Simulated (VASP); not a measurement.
# SiC (F-43m) in VASP: vibrations by perturbation theory with LDA

Aim: the vibrations by perturbation theory of SiC with LDA.

All numbers are computed with VASP 6.6.1; they aren't measurements. Logs are shortened: lines on timing, memory, paths and dates and some standing lists are left out, and cuts for length are marked.

## 1. The cell of the first run

It takes space group F-43m (No. 216, cubic). Conventional cell: a = 4.285 Å, b = 4.285 Å, c = 4.285 Å, α = 90.00°, β = 90.00°, γ = 90.00°. Within 2.5 Å of Si (site symmetry -43m) lie 4 C at 1.86 Å. Within 2.5 Å of C (site symmetry -43m) lie 4 Si at 1.86 Å.

## 2. Vibrations by perturbation theory, LDA

File INCAR:

```
ALGO = Normal ; EDIFF = 1E-8
ENCUT = 600 ; GGA_COMPAT = False
IBRION = 8 ; ISIF = 2
ISMEAR = -5 ; LASPH = True
LCHARG = True ; LREAL = False
LWAVE = False ; NBANDS = 11
NELM = 120 ; NSW = 1
PREC = Accurate ; SIGMA = 0.1
```

File KPOINTS:

```
k-points
0
Gamma
  10 10 10
```

File POSCAR:

```
SiC
1.0
    0.0000000000      2.1426236296      2.1426236296
    2.1426236296      0.0000000000      2.1426236296
    2.1426236296      2.1426236296      0.0000000000
Si C
1 1
Direct
    0.0000000000      0.0000000000      0.0000000000
    0.7500000000      0.7500000000      0.7500000000
```

Potentials or basis: VASP PAW LDA potentials, release 64 (Si, C).

Run with:

```
$ cat potpaw_LDA.64/Si/POTCAR potpaw_LDA.64/C/POTCAR > POTCAR
$ mpirun -np 1 vasp_std > vasp.out
```

OUTCAR:

```text
EDIFF = 1E-8
   ENCUT = 600
   IBRION = 8
   ISIF = 2
   ISMEAR = -5
   LASPH = True
   LREAL = False
   NELM = 120
   NSW = 1
   PREC = Accurate

 ion  position               nearest neighbor table
   1  0.000  0.000  0.000-   2 1.86   2 1.86   2 1.86   2 1.86
   2  0.750  0.750  0.750-   1 1.86   1 1.86   1 1.86   1 1.86

  LATTYP: Found a face centered cubic cell.
 ALAT       =     4.2852472592

  Lattice vectors:

 A1 = (   0.0000000000,   2.1426236296,   2.1426236296)
 A2 = (   2.1426236296,   0.0000000000,   2.1426236296)
 A3 = (   2.1426236296,   2.1426236296,   0.0000000000)

Analysis of symmetry for initial positions (statically):
=====================================================================
 Subroutine PRICEL returns:
 Original cell was already a primitive cell.

 Routine SETGRP: Setting up the symmetry group for a
 face centered cubic supercell.

 Subroutine GETGRP returns: Found 24 space group operations
 (whereof 24 operations were pure point group operations)
 out of a pool of 48 trial point group operations.

The static configuration has the point symmetry T_d .

Analysis of symmetry for dynamics (positions and initial velocities):
=====================================================================
 Subroutine PRICEL returns:
 Original cell was already a primitive cell.

 Routine SETGRP: Setting up the symmetry group for a
 face centered cubic supercell.

 Subroutine GETGRP returns: Found 24 space group operations
 (whereof 24 operations were pure point group operations)
 out of a pool of 48 trial point group operations.

The dynamic configuration has the point symmetry T_d .

 Subroutine INISYM returns: Found 24 space group operations
 (whereof 24 operations are pure point group operations),
 and found     1 'primitive' translations

----------------------------------------------------------------------------------------

                                     Primitive cell

  volume of cell :      19.6729

  direct lattice vectors                    reciprocal lattice vectors
     0.000000000  2.142623630  2.142623630    -0.233358763  0.233358763  0.233358763
     2.142623630  0.000000000  2.142623630     0.233358763 -0.233358763  0.233358763
     2.142623630  2.142623630  0.000000000     0.233358763  0.233358763 -0.233358763

  length of vectors
     3.030127396  3.030127396  3.030127396     0.404189234  0.404189234  0.404189234

  position of ions in fractional coordinates (direct lattice)
     0.000000000  0.000000000  0.000000000
     0.750000000  0.750000000  0.750000000

  ion indices of the primitive-cell ions
   primitive index   ion index
                 1           1
                 2           2

----------------------------------------------------------------------------------------

 KPOINTS: k-points

Automatic generation of k-mesh.
 Grid dimensions read from file:
 generate k-points for:   10   10   10

 Generating k-lattice:

  Cartesian coordinates                     Fractional coordinates (reciprocal lattice)
    -0.023335876  0.023335876  0.023335876     0.100000000  0.000000000  0.000000000
     0.023335876 -0.023335876  0.023335876     0.000000000  0.100000000  0.000000000
     0.023335876  0.023335876 -0.023335876     0.000000000  0.000000000  0.100000000

  Length of vectors
     0.040418923  0.040418923  0.040418923

  Shift w.r.t. Gamma in fractional coordinates (k-lattice)
     0.000000000  0.000000000  0.000000000
[... 83 lines left out ...]
   LRPA    =     F    only Hartree local field effects (RPA)
 non-spin polarized calculation
 Fermi weights with tetrahedron method with Bloechl corrections
  energy-cutoff  :      600.00
  volume of cell :       19.67
 maximum number of plane-waves:       666
   NGX = 13   NGY = 13   NGZ = 13

--------------------------------------- Ionic step        1  -------------------------------------------

 number of electron       7.9999999 magnetization

 Free energy of the ion-electron system (eV)
  ---------------------------------------------------
  ext. energy  EPLUGINS =         0.00000000
  ---------------------------------------------------
  free energy    TOTEN  =       -16.62912659 eV

  energy without entropy =      -16.62912659  energy(sigma->0) =      -16.62912659

 E-fermi :   8.6594     XC(G=0): -11.7727

 val. band max:        8.6454195539   @ k =   0.0000   0.0000   0.0000
 cond. band min:       9.9061322014   @ k =   0.5000   0.5000   0.0000
 fundamental gap:      1.2607126475
 Fermi energy:         8.6594241437

 k-point     1 :       0.0000    0.0000    0.0000
  band No.  band energies     occupation
      1      -7.0700      2.00000
      2       8.6454      2.00000
      3       8.6454      2.00000
      4       8.6454      2.00000
      5      15.5356      0.00000
      6      16.1936      0.00000
      7      16.1936      0.00000
      8      16.1936      0.00000
      9      23.4029      0.00000
     10      23.4029      0.00000
     11      25.6137      0.00000
[... 309 lines left out ...]
 k-point    24 :       0.4000    0.3000    0.0000
  band No.  band energies     occupation
      1      -3.7731      2.00000
      2       3.0542      2.00000
      3       5.3798      2.00000
      4       5.9345      2.00000
      5      11.4880      0.00000
      6      14.3601      0.00000
      7      20.6790      0.00000
      8      20.9054      0.00000
      9      22.8352      0.00000
     10      27.0780      0.00000
     11      30.5358      0.00000

 [... further k-points ...]

------------------------ aborting loop because EDIFF is reached ----------------------------------------

  FORCE on cell =-STRESS in cart. coord.  units (eV):
  Direction    XX          YY          ZZ          XY          YZ          ZX
  --------------------------------------------------------------------------------------
  -------------------------------------------------------------------------------------
  Total        0.9428523      0.9428523      0.9428523     -0.0000000      0.0000000      0.0000000
  in kB       76.7868011     76.7868011     76.7868011     -0.0000000      0.0000000      0.0000000
  external PRESSURE =      76.7868011 kB  Pullay stress =       0.0000000 kB

 VOLUME and BASIS-vectors are now :
 -----------------------------------------------------------------------------
  energy-cutoff  :      600.00
  volume of cell :       19.67
      direct lattice vectors                 reciprocal lattice vectors
     0.000000000  2.142623630  2.142623630    -0.233358763  0.233358763  0.233358763
     2.142623630  0.000000000  2.142623630     0.233358763 -0.233358763  0.233358763
     2.142623630  2.142623630  0.000000000     0.233358763  0.233358763 -0.233358763

 POSITION                                       TOTAL-FORCE (eV/Angst)
 -----------------------------------------------------------------------------------
      0.00000      0.00000      0.00000        -0.000000     -0.000000     -0.000000
      3.21394      3.21394      3.21394         0.000000      0.000000      0.000000
 -----------------------------------------------------------------------------------
    total drift:                               -0.000000     -0.000000     -0.000000

  FREE ENERGIE OF THE ION-ELECTRON SYSTEM (eV)
  ---------------------------------------------------
  free  energy   TOTEN  =       -16.6291265934 eV

  energy  without entropy=      -16.6291265934  energy(sigma->0) =      -16.62912659

[... ionic steps 2 to 3 ...]

--------------------------------------- Ionic step        4  -------------------------------------------

------------------------ aborting loop because EDIFF is reached ----------------------------------------

[... ionic steps 5 to 6 ...]

--------------------------------------- Ionic step        7  -------------------------------------------

 Free energy of the ion-electron system (eV)
  ---------------------------------------------------
  ---------------------------------------------------
  free energy    TOTEN  =        -0.12575205 eV

  energy without entropy =       -0.12575205

------------------------ aborting loop because EDIFF is reached ----------------------------------------

 INTERNAL STRAIN TENSOR  FOR ION    2  DIRECTION 1   (eV/Angst):
 -----------------------------------------------------------------------------
    -0.00300  0.00000  0.00000
     0.00000  0.00088 10.39705
     0.00000 10.39705  0.00088

 INTERNAL STRAIN TENSOR FOR ION    2 for displacements in x,y,z  (eV/Angst):
          X           Y           Z          XY          YZ          ZX
  --------------------------------------------------------------------------------
  x     0.00000     0.00000     0.00000     0.00000    10.39705     0.00000
  y     0.00000     0.00000     0.00000     0.00000     0.00000    10.39705
  z     0.00000     0.00000     0.00000    10.39705     0.00000     0.00000

 SECOND DERIVATIVES (NOT SYMMETRIZED)
 ------------------------------------
               1X          1Y          1Z          2X          2Y          2Z
  1X   -21.092227    0.000000    0.000000   21.092227    0.000000    0.000000
  1Y     0.000000  -21.092227    0.000000    0.000000   21.092227    0.000000
  1Z     0.000000    0.000000  -21.092227    0.000000    0.000000   21.092227
  2X    21.091315    0.000000    0.000000  -21.091315    0.000000    0.000000
  2Y     0.000000   21.091315    0.000000    0.000000  -21.091315    0.000000
  2Z     0.000000    0.000000   21.091315    0.000000    0.000000  -21.091315

 Eigenvectors and eigenvalues of the dynamical matrix
 ----------------------------------------------------

   1 f  =   24.753071 THz   155.528134 2PiTHz  825.673584 cm-1   102.370431 meV
             X         Y         Z           dx          dy          dz
      0.000000  0.000000  0.000000    -0.546252   -0.034266    0.000000
      3.213935  3.213935  3.213935     0.835278    0.052397    0.000000
[... 21 lines left out ...]
   6 f/i=    0.000245 THz     0.001540 2PiTHz    0.008177 cm-1     0.001014 meV
             X         Y         Z           dx          dy          dz
      0.000000  0.000000  0.000000    -0.125251    0.827494    0.000000
      3.213935  3.213935  3.213935    -0.081911    0.541161    0.000000

--------------------------------------------------------------------------------------------------------

 ELASTIC MODULI CONTR FROM IONIC RELAXATION (kBar)
 Direction    XX          YY          ZZ          XY          YZ          ZX
 --------------------------------------------------------------------------------
 XX          -0.0000     -0.0000     -0.0000     -0.0000     -0.0000     -0.0000
 YY          -0.0000     -0.0000     -0.0000     -0.0000     -0.0000     -0.0000
 ZZ          -0.0000     -0.0000     -0.0000     -0.0000     -0.0000     -0.0000
 XY          -0.0000     -0.0000     -0.0000   -387.6202      0.0000     -0.0000
 YZ          -0.0000     -0.0000     -0.0000      0.0000   -387.6202      0.0000
 ZX          -0.0000     -0.0000     -0.0000     -0.0000      0.0000   -387.6202
 --------------------------------------------------------------------------------
```

Wall time 47 s (1 thread of Intel Xeon 8481C, shared host); peak memory 0.21 GiB.

What came out:

```
Highest phonon frequency at Γ, LO-TO splitting left out : 826 cm⁻¹
```

Phonon frequencies in cm⁻¹ (negative: imaginary):
```tsv
q point	frequencies
(0.000, 0.000, 0.000)	0 0 0 826 826 826
```

Caveat: the cell stands under pressure or tension, which shifts response properties.
